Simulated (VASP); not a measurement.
# Os (Fm-3m) in VASP: notebook, part 2 of 2

VASP 6.6.1.

## Step 4: Electric field gradients, PBE (volume scaled by 1.06)

The input, INCAR:

```
PREC     = Accurate       # precision mode
ENCUT    = 520            # plane-wave cutoff, eV
EDIFF    = 1E-8           # SCF threshold, eV
ISMEAR   = -1             # smearing method
SIGMA    = 0.05           # smearing width, eV
LREAL    = False          # projectors in reciprocal space
LASPH    = True           # aspherical terms in the spheres
NELM     = 60             # most SCF steps
ALGO     = Normal         # electronic algorithm
ISIF     = 2              # what is computed and relaxed
LWAVE    = False          # write WAVECAR
LCHARG   = False          # write CHGCAR
GGA      = PE             # functional
LEFG     = True         
NBANDS   = 10             # bands
```

The input, KPOINTS:

```
Automatic mesh
0
Gamma
  17 17 17
```

The input, POSCAR:

```
Os
1.0
    0.0000000000      1.9660672732      1.9660672732
    1.9660672732      0.0000000000      1.9660672732
    1.9660672732      1.9660672732      0.0000000000
Os
1
Direct
    0.0000000000      0.0000000000      0.0000000000
```

Potentials or basis: VASP PAW PBE potentials, release 64 (Os).

The run is started by

```bash
$ cat potpaw_PBE.64/Os/POTCAR > POTCAR
$ mpirun -np 1 vasp_std > vasp.out
```

OUTCAR:

```text
PREC = Accurate
   ENCUT = 520
   EDIFF = 1E-8
   ISMEAR = -1
   LREAL = False
   LASPH = True
   NELM = 60
   ISIF = 2
   GGA = PE

 ion  position               nearest neighbor table
   1  0.000  0.000  0.000-

  LATTYP: Found a face centered cubic cell.
 ALAT       =     3.9321345464

  Lattice vectors:

 A1 = (   0.0000000000,   1.9660672732,   1.9660672732)
 A2 = (   1.9660672732,   0.0000000000,   1.9660672732)
 A3 = (   1.9660672732,   1.9660672732,   0.0000000000)

Analysis of symmetry for initial positions (statically):
=====================================================================
 Subroutine PRICEL returns:
 Original cell was already a primitive cell.

 Routine SETGRP: Setting up the symmetry group for a
 face centered cubic supercell.
[... 493 lines left out ...]
  in kB     -201.4715650   -201.4715650   -201.4715650      0.0000000      0.0000000      0.0000000
  external PRESSURE =    -201.4715650 kB  Pullay stress =       0.0000000 kB

 VOLUME and BASIS-vectors are now :
 -----------------------------------------------------------------------------
  energy-cutoff  :      520.00
  volume of cell :       15.20
      direct lattice vectors                 reciprocal lattice vectors
     0.000000000  1.966067273  1.966067273    -0.254314797  0.254314797  0.254314797
     1.966067273  0.000000000  1.966067273     0.254314797 -0.254314797  0.254314797
     1.966067273  1.966067273  0.000000000     0.254314797  0.254314797 -0.254314797

 POSITION                                       TOTAL-FORCE (eV/Angst)
 -----------------------------------------------------------------------------------
      0.00000      0.00000      0.00000        -0.000000     -0.000000     -0.000000
 -----------------------------------------------------------------------------------
    total drift:                               -0.000000      0.000000     -0.000000

  FREE ENERGIE OF THE ION-ELECTRON SYSTEM (eV)
  ---------------------------------------------------
  free  energy   TOTEN  =       -11.0523935203 eV

  energy  without entropy=      -11.0421689528  energy(sigma->0) =      -11.04728124

 Electric field gradients (V/A^2)
---------------------------------------------------------------------
 ion       V_xx      V_yy      V_zz      V_xy      V_xz      V_yz
---------------------------------------------------------------------
   1      -0.000    -0.000     0.000     0.000     0.000     0.000
---------------------------------------------------------------------

 Electric field gradients after diagonalization (V/A^2)
 (convention: |V_zz| > |V_xx| > |V_yy|)
----------------------------------------------------------------------
 ion       V_xx      V_yy      V_zz     asymmetry (V_yy - V_xx)/ V_zz
----------------------------------------------------------------------
   1      -0.000    -0.000     0.000       0.000
----------------------------------------------------------------------

           NMR quadrupolar parameters

 Cq : quadrupolar parameter    Cq=e*Q*V_zz/h
 eta: asymmetry parameters     (V_yy - V_xx)/ V_zz
 Q  : nuclear electric quadrupole moment in mb (millibarn)
----------------------------------------------------------------------
 ion       Cq(MHz)       eta       Q (mb)
----------------------------------------------------------------------
   1       0.000       0.000       1.000
----------------------------------------------------------------------
```

stdout:

```text
POSCAR found type information on POSCAR Os
 POSCAR found :  1 types and       1 ions
 scaLAPACK will be used
 LDA part: xc-table for (Slater+PW92), standard interpolation
 POSCAR, INCAR and KPOINTS ok, starting setup
 FFT: planning ... GRIDC
 FFT: planning ... GRID_SOFT
 FFT: planning ... GRID
 WAVECAR not read
 entering main loop
ion   1
```

It took 15 s on 1 thread of Intel Xeon Platinum 8259CL at 2.50GHz (Skylake/Cascade Lake), shared host; peak memory 0.16 GiB.

What came out:

```yaml
Free_energy: -11.0524 eV
Pressure: -20.1 GPa
Band_gap_on_the_k_mesh: zero (band 4 reaches 10.22 eV, above the bottom of band 5 at 6.80 eV)
```

Levels at points of the mesh, in eV from the Fermi level:
| k point | band 2 | band 3 | band 4 | band 5 | band 6 | band 7 |
| --- | --- | --- | --- | --- | --- | --- |
| (0.00, 0.00, 0.00) | -2.66 | -2.66 | -2.66 | 0.02 | 0.02 | 14.28 |

Caveat: without QUAD_EFG the Cq values of the log hold for a quadrupole moment of 1 mb, not for the nuclei; spin-orbit coupling is left out, which moves the levels of the heavy elements.

## Step 5: The runs side by side

```tsv
cell	gap on the mesh (eV)	pressure (GPa)
a = 2.727 Å, angles 60.0°, 1 atom	none	-0.1
a = 2.754 Å, angles 60.0°, 1 atom	none	-11.0
a = 2.780 Å, angles 60.0°, 1 atom	none	-20.1
```

Alike in all rows: task electric field gradients; level PBE; potentials or basis VASP PAW PBE potentials, release 64 (Os); no spin polarisation; k mesh 17 × 17 × 17; cutoff (eV) 520; smearing fermi-dirac 0.05 eV.

Caveats: spin-orbit coupling is left out, which moves the levels of the heavy elements.

Absolute energies hang on the potentials; compare differences alone.
